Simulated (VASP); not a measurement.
# TaGe3W2 (P6_3/mcm) in VASP: single point with PBE

Aim: the single point of TaGe3W2 with PBE.

Program: VASP 6.6.1. These are calculated values, not measurements. Logs are shortened: lines on timing, memory, paths and dates and some standing lists are left out, and cuts for length are marked.

## 1. The cell of the first run

The structure is hexagonal, space group P6_3/mcm (No. 193). The conventional cell has a = 5.101 Å, b = 5.101 Å, c = 7.649 Å, α = 90.00°, β = 90.00°, γ = 120.00°. Within 3.4 Å of Ta (site symmetry -3m) lie 6 Ge at 2.58 Å and 6 W at 2.94 Å. Within 3.4 Å of Ge (site symmetry m2m) lie 4 W at 2.55 Å and 2 Ta at 2.58 Å and 6 Ge at 2.92 to 3.00 Å. Within 3.4 Å of W (site symmetry 32) lie 6 Ge at 2.55 Å and 3 Ta at 2.94 Å and 3 W at 2.94 Å.

## 2. Single point, PBE (14.36 Å³/atom)

Input file INCAR:

```
SYSTEM = TaGe3W2
  PREC = Accurate
  ENCUT = 500
  EDIFF = 1E-6
  ISMEAR = 0
  SIGMA = 0.1
  LREAL = .FALSE.
  LASPH = .TRUE.
  NELM = 120
  ALGO = Normal
  ISIF = 2
  LWAVE = .FALSE.
  LCHARG = .TRUE.
  GGA = PE
  LELF = .TRUE.
  LVHAR = .TRUE.
  NBANDS = 93
  GGA_COMPAT = .FALSE.
```

Input file KPOINTS:

```
regular mesh
0
G
  6 6 4
  0 0 0
```

Input file POSCAR:

```
TaGe3W2
1.0
    5.1007024224      0.0000000000      0.0000000000
   -2.5503512112      4.4173378750      0.0000000000
    0.0000000000      0.0000000000      7.6487306781
Ta Ge W
2 6 4
Direct
    0.0000000000      0.0000000000      0.5000000000
    0.0000000000      0.0000000000      0.0000000000
    0.3398114098      0.0000000000      0.2500000000
    0.6601885902      0.0000000000      0.7500000000
    0.0000000000      0.3398114098      0.2500000000
    0.0000000000      0.6601885902      0.7500000000
    0.6601885902      0.6601885902      0.2500000000
    0.3398114098      0.3398114098      0.7500000000
    0.6666666667      0.3333333333      0.5000000000
    0.3333333333      0.6666666667      0.0000000000
    0.3333333333      0.6666666667      0.5000000000
    0.6666666667      0.3333333333      0.0000000000
```

Potentials or basis: VASP PAW PBE potentials, release 64 (Ta_pv, Ge_d, W_sv).

The run is started by

```
$ cat potpaw_PBE.64/Ta_pv/POTCAR potpaw_PBE.64/Ge_d/POTCAR potpaw_PBE.64/W_sv/POTCAR > POTCAR
$ mpirun -np 1 vasp_std > vasp.out
```

OUTCAR:

```text
SYSTEM = TaGe3W2
   PREC = Accurate
   ENCUT = 500
   EDIFF = 1E-6
   ISMEAR = 0
   LREAL = .FALSE.
   LASPH = .TRUE.
   NELM = 120
   ISIF = 2
   GGA = PE

 ion  position               nearest neighbor table
   1  0.000  0.000  0.500-   3 2.58   4 2.58   5 2.58   6 2.58   7 2.58   8 2.58   9 2.94  11 2.94
                             9 2.94  11 2.94   9 2.94  11 2.94
   2  0.000  0.000  0.000-   3 2.58   4 2.58   5 2.58   6 2.58   7 2.58   8 2.58  10 2.94  12 2.94
                            12 2.94  10 2.94  12 2.94  10 2.94
   3  0.340  0.000  0.250-  10 2.55  11 2.55   9 2.55  12 2.55   1 2.58   2 2.58   7 2.92   5 2.92
                             7 2.92   5 2.92
   4  0.660  0.000  0.750-   9 2.55  12 2.55  11 2.55  10 2.55   1 2.58   2 2.58   8 2.92   6 2.92
                             8 2.92   6 2.92
   5  0.000  0.340  0.250-   9 2.55  12 2.55  11 2.55  10 2.55   1 2.58   2 2.58   7 2.92   7 2.92
                             3 2.92   3 2.92
   6  0.000  0.660  0.750-  10 2.55  11 2.55   9 2.55  12 2.55   1 2.58   2 2.58   8 2.92   8 2.92
                             4 2.92   4 2.92
   7  0.660  0.660  0.250-  10 2.55  11 2.55   9 2.55  12 2.55   1 2.58   2 2.58   5 2.92   5 2.92
                             3 2.92   3 2.92
   8  0.340  0.340  0.750-   9 2.55  12 2.55  11 2.55  10 2.55   1 2.58   2 2.58   6 2.92   6 2.92
                             4 2.92   4 2.92
   9  0.667  0.333  0.500-   5 2.55   4 2.55   6 2.55   3 2.55   8 2.55   7 2.55  11 2.94   1 2.94
                            11 2.94   1 2.94   1 2.94  11 2.94
  10  0.333  0.667  0.000-   6 2.55   3 2.55   5 2.55   4 2.55   7 2.55   8 2.55   2 2.94  12 2.94
                            12 2.94   2 2.94   2 2.94  12 2.94
  11  0.333  0.667  0.500-   6 2.55   3 2.55   5 2.55   4 2.55   7 2.55   8 2.55   1 2.94   9 2.94
                             9 2.94   1 2.94   1 2.94   9 2.94
  12  0.667  0.333  0.000-   5 2.55   4 2.55   6 2.55   3 2.55   8 2.55   7 2.55  10 2.94   2 2.94
                            10 2.94   2 2.94   2 2.94  10 2.94

  LATTYP: Found a hexagonal cell.
 ALAT       =     5.1007024224
 C/A-ratio  =     1.4995445813

  Lattice vectors:

 A1 = (   5.1007024224,   0.0000000000,   0.0000000000)
 A2 = (  -2.5503512112,   4.4173378750,   0.0000000000)
 A3 = (   0.0000000000,   0.0000000000,   7.6487306781)

Analysis of symmetry for initial positions (statically):
=====================================================================
 Subroutine PRICEL returns:
 Original cell was already a primitive cell.

 Routine SETGRP: Setting up the symmetry group for a
 hexagonal supercell.

 Subroutine GETGRP returns: Found 24 space group operations
 (whereof 12 operations were pure point group operations)
 out of a pool of 24 trial point group operations.

The static configuration has the point symmetry D_3d.
 The point group associated with its full space group is D_6h.

[... 146 lines left out ...]
   IALGO  =     38    algorithm
   IMIX   =      4    mixing-type and parameters
     AMIX     =   0.40;   BMIX     =  1.00
     AMIX_MAG =   1.60;   BMIX_MAG =  1.00
  volume/ion in A,a.u.               =      14.36        96.92
  Fermi-wavevector in a.u.,A,eV,Ry     =   1.603688  3.030531 34.991664  2.571815
  Thomas-Fermi vector in A             =   2.700311
   LORBIT       =      0    0 simple, 1 ext, 2 COOP (PROOUT), +10 PAW based schemes
   GGA     = PE    functional components
   LHFCALC =     F    Hartree Fock is set to
   AEXX    =    0.0000 exact exchange contribution
   IVDW    =     0    specifies the selected vdW correction
   LEPSILON=     F    determine dielectric tensor
   LRPA    =     F    only Hartree local field effects (RPA)
 non-spin polarized calculation
 Gauss-broadening in eV      SIGMA  =   0.10
  energy-cutoff  :      500.00
  volume of cell :      172.34
 maximum number of plane-waves:      4420
 NGX is ok and might be reduce to    40

 number of electron     162.0000016 magnetization

 Free energy of the ion-electron system (eV)
  ---------------------------------------------------
  ext. energy  EPLUGINS =         0.00000000
  ---------------------------------------------------
  free energy    TOTEN  =       -99.06754686 eV

  energy without entropy =      -99.04181885  energy(sigma->0) =      -99.05468286

 E-fermi :  10.6040     XC(G=0): -13.4103

 val. band max:       10.5806197425   @ k =   0.3333   0.1667   0.5000
 cond. band min:      10.6113909581   @ k =   0.3333   0.3333   0.0000
 fundamental gap:      0.0307712156
 Fermi energy:        10.6039637101

 k-point     1 :       0.0000    0.0000    0.0000
  band No.  band energies     occupation
      1     -63.2347      2.00000
      2     -63.2339      2.00000
      3     -63.1984      2.00000
      4     -63.1979      2.00000
      5     -27.7421      2.00000
      6     -27.6936      2.00000
[... 2005 lines left out ...]
     92      13.3639      0.00000
     93      13.3639      0.00000

------------------------ aborting loop because EDIFF is reached ----------------------------------------

  FORCE on cell =-STRESS in cart. coord.  units (eV):
  Direction    XX          YY          ZZ          XY          YZ          ZX
  --------------------------------------------------------------------------------------
  -------------------------------------------------------------------------------------
  Total       33.3441923     33.3441923     33.4353701      0.0000000      0.0000000     -0.0000000
  in kB      309.9922307    309.9922307    310.8398862      0.0000000      0.0000000     -0.0000000
  external PRESSURE =     310.2747826 kB  Pullay stress =       0.0000000 kB

 VOLUME and BASIS-vectors are now :
 -----------------------------------------------------------------------------
  energy-cutoff  :      500.00
  volume of cell :      172.34
      direct lattice vectors                 reciprocal lattice vectors
     5.100702422  0.000000000  0.000000000     0.196051429  0.113190345  0.000000000
    -2.550351211  4.417337875  0.000000000     0.000000000  0.226380691  0.000000000
     0.000000000  0.000000000  7.648730678     0.000000000  0.000000000  0.130740647

 POSITION                                       TOTAL-FORCE (eV/Angst)
 -----------------------------------------------------------------------------------
      0.00000      0.00000      3.82437        -0.000000     -0.000000      0.000000
      0.00000      0.00000      0.00000        -0.000000     -0.000000      0.000000
      1.73328      0.00000      1.91218        -0.003852     -0.000000      0.000000
      3.36743      0.00000      5.73655         0.003852     -0.000000     -0.000000
     -0.86664      1.50106      1.91218         0.001926     -0.003336     -0.000000
     -1.68371      2.91628      5.73655        -0.001926      0.003336      0.000000
      1.68371      2.91628      1.91218         0.001926      0.003336     -0.000000
      0.86664      1.50106      5.73655        -0.001926     -0.003336     -0.000000
      2.55035      1.47245      3.82437        -0.000000     -0.000000      0.000000
     -0.00000      2.94489      0.00000        -0.000000     -0.000000      0.000000
     -0.00000      2.94489      3.82437        -0.000000     -0.000000      0.000000
      2.55035      1.47245      0.00000        -0.000000     -0.000000      0.000000
 -----------------------------------------------------------------------------------
    total drift:                               -0.000000     -0.000000     -0.000000

  FREE ENERGIE OF THE ION-ELECTRON SYSTEM (eV)
  ---------------------------------------------------
  free  energy   TOTEN  =       -99.0675468621 eV

  energy  without entropy=      -99.0418188523  energy(sigma->0) =      -99.05468286
```

OSZICAR:

```text
N       E                     dE             d eps       ncg     rms          rms(c)
DAV:   1     0.272387260608E+04    0.27239E+04   -0.70502E+04  5162   0.433E+03
DAV:   2     0.428010532162E+03   -0.22959E+04   -0.22319E+04  3906   0.124E+03
DAV:   3    -0.453278428554E+02   -0.47334E+03   -0.45607E+03  3958   0.324E+02
DAV:   4    -0.100220401173E+03   -0.54893E+02   -0.51636E+02  4706   0.103E+02
DAV:   5    -0.102795376122E+03   -0.25750E+01   -0.25052E+01  4708   0.226E+01    0.533E+01
DAV:   6    -0.997684986858E+02    0.30269E+01   -0.10479E+01  4903   0.116E+01    0.217E+01
DAV:   7    -0.993259421807E+02    0.44256E+00   -0.30151E+00  4904   0.818E+00    0.634E+00
DAV:   8    -0.990873988076E+02    0.23854E+00   -0.13347E+00  4599   0.432E+00    0.193E+00
DAV:   9    -0.990689073680E+02    0.18491E-01   -0.94565E-02  4510   0.137E+00    0.737E-01
DAV:  10    -0.990677135090E+02    0.11939E-02   -0.10667E-02  4927   0.560E-01    0.322E-01
DAV:  11    -0.990675251060E+02    0.18840E-03   -0.84270E-04  5097   0.206E-01    0.992E-02
DAV:  12    -0.990675462646E+02   -0.21159E-04   -0.14200E-04  5079   0.886E-02    0.280E-02
DAV:  13    -0.990675467559E+02   -0.49131E-06   -0.13905E-05  4234   0.198E-02    0.842E-03
DAV:  14    -0.990675468621E+02   -0.10618E-06   -0.17194E-06  2516   0.114E-02
   1 F= -.99067547E+02 E0= -.99054683E+02  d E =-.257280E-01
```

Run time: 11 min. Hardware: 1 thread of Oxide Virtual Turin-like, shared host; peak memory 0.4 GiB.

Results:

| Property | Result |
| --- | --- |
| Free energy | -99.0675 eV |
| Pressure | 31.0 GPa |
| Largest force | 0.004 eV/Å |
| Band gap on the k mesh | zero (bands 81 and 82 overlap by 1.21 eV) |

Forces on the atoms (eV/Å):
```
Ta   0.000  0.000  0.000
Ta   0.000  0.000  0.000
Ge  -0.004  0.000  0.000
Ge   0.004  0.000  0.000
Ge   0.002 -0.003  0.000
Ge  -0.002  0.003  0.000
Ge   0.002  0.003  0.000
Ge  -0.002 -0.003  0.000
W    0.000  0.000  0.000
W    0.000  0.000  0.000
W    0.000  0.000  0.000
W    0.000  0.000  0.000
```

Levels at points of the mesh, in eV from the Fermi level:
```csv
k point,band 79,band 80,band 81,band 82,band 83,band 84,band 85,band 86
"(0.00, 0.00, 0.00)",-1.12,-1.12,-0.45,-0.45,0.37,1.03,1.03,1.12
"(0.50, 0.00, 0.00)",-1.05,-0.54,-0.17,0.01,0.28,0.36,0.88,0.89
"(0.00, 0.00, 0.50)",-0.78,-0.78,-0.78,-0.78,1.46,1.46,1.46,1.46
"(0.50, 0.00, 0.50)",-0.66,-0.66,-0.61,-0.61,1.01,1.01,1.40,1.40
```

Caveat: the cell stands under pressure; spin-orbit coupling is left out, which moves the levels of the heavy elements.

The gap in the log of VASP goes by the Fermi energy; the results here count the filled bands.